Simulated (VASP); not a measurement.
Set up this calculation in VASP 6.6.1, as the native input.

- Task: single point
- Functional: B3LYP
- Potentials or basis: VASP PAW PBE potentials, release 64 (Cd, S)
- Cutoff: 400 eV
- k mesh: 4 × 4 × 2
- Occupations: gaussian, width 0.01 eV
- Spin: no spin polarisation
- Dipole correction: no
- Grid for exact exchange (PRECFOCK): Normal
- Further INCAR settings: ALGO = Normal; EDIFF = 1e-06; NBANDS = 26
- Share of exact exchange: 0.2

Crystal: CdS.

```xyz
4
Lattice="4.1500 0.0000 0.0000 -2.0750 3.5940 0.0000 0.0000 0.0000 6.7370" Properties=species:S:1:pos:R:3 pbc="T T T"
Cd    0.0000    2.3960    0.0000
Cd    2.0750    1.1980    3.3685
S     0.0000    2.3960    2.5264
S     2.0750    1.1980    5.8949
```

The input as run:

POSCAR

```
CdS
1.0
    4.1500000000      0.0000000000      0.0000000000
   -2.0750000000      3.5940054300      0.0000000000
    0.0000000000      0.0000000000      6.7370000000
Cd S
2 2
Direct
    0.3333333333      0.6666666667      0.0000000000
    0.6666666667      0.3333333333      0.5000000000
    0.3333333333      0.6666666667      0.3750000000
    0.6666666667      0.3333333333      0.8750000000
```

INCAR.step1

```
  ALGO = Normal
  EDIFF = 1E-5
  ENCUT = 400
  GGA = PE
  GGA_COMPAT = F
  ISIF = 2
  ISMEAR = 0
  LASPH = T
  LREAL = F
  LWAVE = T
  NBANDS = 26
  NELM = 120
  PREC = Accurate
  SIGMA = 0.01
```

INCAR.step2

```
  AEXX = 0.2
  AGGAC = 0.81
  AGGAX = 0.72
  ALDAC = 0.19
  ALGO = Normal
  EDIFF = 1E-6
  ENCUT = 400
  GGA = B3
  GGA_COMPAT = F
  ISIF = 2
  ISMEAR = 0
  ISTART = 1
  LASPH = T
  LCHARG = T
  LELF = T
  LHFCALC = T
  LREAL = F
  LVHAR = T
  LWAVE = F
  NBANDS = 26
  NELM = 120
  PREC = Accurate
  PRECFOCK = Normal
  SIGMA = 0.01
```

KPOINTS

```
k-points
0
Gamma
  4 4 2
```

Potentials or basis: VASP PAW PBE potentials, release 64 (Cd, S).

Launch:

```sh
$ cat potpaw_PBE.64/Cd/POTCAR potpaw_PBE.64/S/POTCAR > POTCAR
$ cp INCAR.step1 INCAR
$ mpirun -np 1 vasp_std > vasp.out
$ cp INCAR.step2 INCAR
$ mpirun -np 1 vasp_std > vasp.out
```

Results of the run:

```
Pressure               : 3.4 GPa
Largest force          : 0.059 eV/Å
Band gap on the k mesh : 2.54 eV
```

Caveat: the k points lie up to 0.47 Å⁻¹ apart; the PAW data sets were made with another functional, which shifts forces and pressure a little.

Wall time 20 min on 1 thread of Oxide Virtual Turin-like Processor, on a shared host, peak memory 0.16 GiB.
